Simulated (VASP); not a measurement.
A run of VASP 6.6.1:

Contents of INCAR:

```
SYSTEM = Si
PREC = Accurate
ENCUT = 500
EDIFF = 1E-6
ISMEAR = 0
SIGMA = 0.02
LREAL = .FALSE.
LASPH = .TRUE.
NELM = 120
ALGO = Normal
ISIF = 2
LWAVE = .FALSE.
LCHARG = .TRUE.
GGA = CA
LELF = .TRUE.
LVHAR = .TRUE.
NBANDS = 11
GGA_COMPAT = .FALSE.
```

File KPOINTS:

```
Automatic mesh
0
G
  8 8 8
  0 0 0
```

The input POSCAR:

```
Si
1.0
    0.0000000000      2.7351533510      2.7351533510
    2.7351533510      0.0000000000      2.7351533510
    2.7351533510      2.7351533510      0.0000000000
Si
2
Direct
    0.5000000000      0.5000000000      0.5000000000
    0.7500000000      0.7500000000      0.7500000000
```

Potentials or basis: VASP PAW LDA potentials, release 64 (Si).

Launch:

```console
$ cat potpaw_LDA.64/Si/POTCAR > POTCAR
$ mpirun -np 1 vasp_std > vasp.out
```

Hardware: 1 thread of Intel Xeon 8481C (shared host).

Task: How long does it take, and how much memory?

Result: Wall time 5.4 s on 1 thread of Intel Xeon 8481C, on a shared host, peak memory 0.13 GiB. Counts: scf iterations 11, k points 29.
